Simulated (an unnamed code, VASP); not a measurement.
**Two plane-wave programs on Co**

```xyz
1
Lattice="2.3576 0.0000 0.0000 0.0000 2.3576 0.0000 0.0000 0.0000 2.3576" Properties=species:S:1:pos:R:3 pbc="T T T"
Co    0.0000    0.0000    0.0000
```

Alike in both runs: task single point; functional r2SCAN; k mesh 15 × 15 × 15; occupations fermi-dirac, width 0.05 eV; collinear spin.

|  | VASP | unnamed code |
| --- | --- | --- |
| version | VASP 6.6.1 | unnamed code |
| potentials or method | VASP PAW PBE potentials, release 64 (Co) | plane waves (500 eV) with PAW, scalar-relativistic |
| plane-wave cutoff (eV) | 520 | 500 |
| valence electrons in the cell | 9 | 17 |

The unnamed code gave:

- pressure (GPa): -5.8
- net moment per atom (μB): 2.04
- size of the moment on the site where the two differ most (μB): 2.10

What did VASP give for the same quantities?

Pressure (GPa): -5.8; net moment per atom (μB): 2.02; size of the moment on the site where the two differ most (μB): 2.07.

VASP's potentials were made for PBE, not for r2SCAN. Site moments also hang on the region over which each program counts them. With one functional, cell and mesh, what is left measures potentials, basis and numerics. VASP's potentials hold 9 valence electrons a cell and the unnamed code's 17, so a difference there can come from the potentials and not from the codes. The unnamed code's warnings: stability check not made.

Run times:

- unnamed code: 17 s of wall time on 1 thread of an Intel Xeon Platinum 8259CL (Skylake/Cascade Lake), started by `dft run input.yaml --threads 1 --pin off --max-ram 3584MiB --backend cpu --events-out ev --progress --plain --runs-dir out`.

Each time is that of a single run on a shared host, so it is rough. A time includes anything else that the run computed. The unnamed code was a development build. These times show the scale of the cost.
